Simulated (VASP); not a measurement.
## TeAu2S3: single point with PBE

TeAu2S3:

```
Te S Au
1.0
     0.00000    4.82447    3.46183
     4.09349    0.00000    3.46183
     4.09349    4.82447    0.00000
Te S Au
1 3 2
Direct
  0.50000 0.50000 0.50000
  0.18352 0.81648 0.81648
  0.81648 0.18352 0.18352
  0.25000 0.25000 0.25000
  0.78954 0.21046 0.78954
  0.21046 0.78954 0.21046
```

The cell was generated, and may not be a known phase.

```json
{
 "Program": "VASP 6.6.1",
 "Task": "single point",
 "Functional": "PBE",
 "Potentials or basis": "VASP PAW PBE potentials, release 64 (Te, S, Au)",
 "Cutoff": "500 eV",
 "k mesh": "3 × 3 × 3",
 "Occupations": "gaussian, width 0.15 eV",
 "Spin": "no spin polarisation",
 "Dipole correction": "no",
 "Further INCAR settings": "ALGO = Normal; EDIFF = 1e-06; NBANDS = 32"
}
```

- Pressure: -0.1 GPa
- Largest force: 0.009 eV/Å
- Band gap on the k mesh: zero (bands 23 and 24 overlap by 0.68 eV)

Forces on the atoms (eV/Å):
```
Te   0.000  0.000  0.000
S   -0.009  0.000  0.000
S    0.009  0.000  0.000
S    0.000  0.000  0.000
Au   0.000  0.001  0.000
Au   0.000 -0.001  0.000
```

Stress tensor (GPa, compression positive):
```
-0.22  0.00  0.00
 0.00 -0.16  0.00
 0.00  0.00 -0.06
```

Levels at points of the mesh, in eV from the Fermi level:
```tsv
k point	band 20	band 21	band 22	band 23	band 24	band 25	band 26	band 27
(0.00, 0.00, 0.00)	-2.22	-1.62	-1.05	-0.72	0.67	0.79	1.06	4.34
```

Wall time 71 s on 1 thread of Intel Xeon 8259CL, with other jobs on the host, peak memory 0.29 GiB.

Caveat: the k points lie up to 0.45 Å⁻¹ apart, too coarse for converged energies and pressures of a metal; spin-orbit coupling is left out, which moves the levels of the heavy elements.
